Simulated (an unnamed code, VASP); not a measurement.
One calculation of Li3Tl2B, two programs

File INCAR:

```
PREC     = Accurate       # precision mode
ENCUT    = 520            # plane-wave cutoff, eV
EDIFF    = 1E-6           # SCF threshold, eV
ISMEAR   = 0              # smearing method
SIGMA    = 0.2            # smearing width, eV
LREAL    = F              # projectors in reciprocal space
LASPH    = T              # aspherical terms in the spheres
NELM     = 60             # most SCF steps
ALGO     = Fast           # electronic algorithm
ISIF     = 2              # what is computed and relaxed
LWAVE    = F              # write WAVECAR
LCHARG   = T              # write CHGCAR
GGA      = PE             # functional
LELF     = T              # ELF
LVHAR    = T            
NBANDS   = 50             # bands
```

The input KPOINTS:

```
Automatic mesh
0
Gamma
  4 4 4
```

The input POSCAR:

```
Li3Tl2B
1.0
    2.1742161845     -2.7905726125      4.5966572881
    2.1742161845     -2.7905726125     -4.5966572881
    4.3484323689      5.5811452250      0.0000000000
Li Tl B
6 4 2
Direct
    0.8944582025      0.8944582025      0.1055417975
    0.3944582025      0.3944582025      0.6055417975
    0.6055417975      0.6055417975      0.3944582025
    0.1055417975      0.1055417975      0.8944582025
    0.5000000000      0.5000000000      1.0000000000
    1.0000000000      1.0000000000      0.5000000000
    0.0053806785      0.4946193215      0.2500000000
    0.5053806785      0.9946193215      0.7500000000
    0.4946193215      0.0053806785      0.2500000000
    0.9946193215      0.5053806785      0.7500000000
    0.2500000000      0.2500000000      0.2500000000
    0.7500000000      0.7500000000      0.7500000000
```

Input for the unnamed code:

```yaml
crystal:
  lattice:
    - [2.1742161845, -2.7905726125, 4.5966572881]
    - [2.1742161845, -2.7905726125, -4.5966572881]
    - [4.3484323689, 5.581145225, 0.0]
  atoms:
    - { symbol: Li, position: [0.8944582025, 0.8944582025, 0.1055417975] }
    - { symbol: Li, position: [0.3944582025, 0.3944582025, 0.6055417975] }
    - { symbol: Li, position: [0.6055417975, 0.6055417975, 0.3944582025] }
    - { symbol: Li, position: [0.1055417975, 0.1055417975, 0.8944582025] }
    - { symbol: Li, position: [0.5, 0.5, 1.0] }
    - { symbol: Li, position: [1.0, 1.0, 0.5] }
    - { symbol: Tl, position: [0.0053806785, 0.4946193215, 0.25] }
    - { symbol: Tl, position: [0.5053806785, 0.9946193215, 0.75] }
    - { symbol: Tl, position: [0.4946193215, 0.0053806785, 0.25] }
    - { symbol: Tl, position: [0.9946193215, 0.5053806785, 0.75] }
    - { symbol: B, position: [0.25, 0.25, 0.25] }
    - { symbol: B, position: [0.75, 0.75, 0.75] }
basis:
  ecutwfc: 420
kpoints:
  mp_grid: { grid: [4, 4, 4] }
hamiltonian:
  xc: pbe
scf:
  occupations: { method: gaussian, width: 0.2 }
  lower_state_search: "off"
output:
  forces: true
  stress: true
  eigenvalues: true
```

Alike in both runs: task single point; functional PBE; k mesh 4 × 4 × 4; occupations gaussian, width 0.2 eV; no spin polarisation.

|  | VASP | unnamed code |
| --- | --- | --- |
| version | VASP 6.6.1 | unnamed code |
| potentials or method | VASP PAW PBE potentials, release 64 (Li_sv, Tl_d, B) | scalar-relativistic, plane waves, PAW |
| plane-wave cutoff (eV) | 520 | 420 |
| valence electrons in the cell | 76 | 76 |

|  | VASP | unnamed code | unnamed code less VASP |
| --- | --- | --- | --- |
| gap on the k mesh at the Fermi level (eV) | none | none | - |
| rms of the force components (eV/Å) | 0.014 | 0.015 | +0.0011 |

Atom by atom the forces differ by 0.002 eV/Å (rms over components). A gap of «none» marks a metal or a gap that the smearing closes.

Spin-orbit coupling is off throughout. Noted on VASP's run: the cutoff is under 1.25 times that of the potentials, so the pressure is a little rough.

Time and hardware:

- unnamed code: 31 s of wall time on 1 thread of an Intel Xeon at 2.5 GHz (Skylake/Cascade Lake), started by `dft run input.yaml --threads 1 --pin off --max-ram 2560MiB --backend cpu --events-out ev --progress --plain --runs-dir out`.

Each run was timed once on a host shared with other jobs, which can slow it. A run may also have computed things that aren't shown. The unnamed code was a development build.
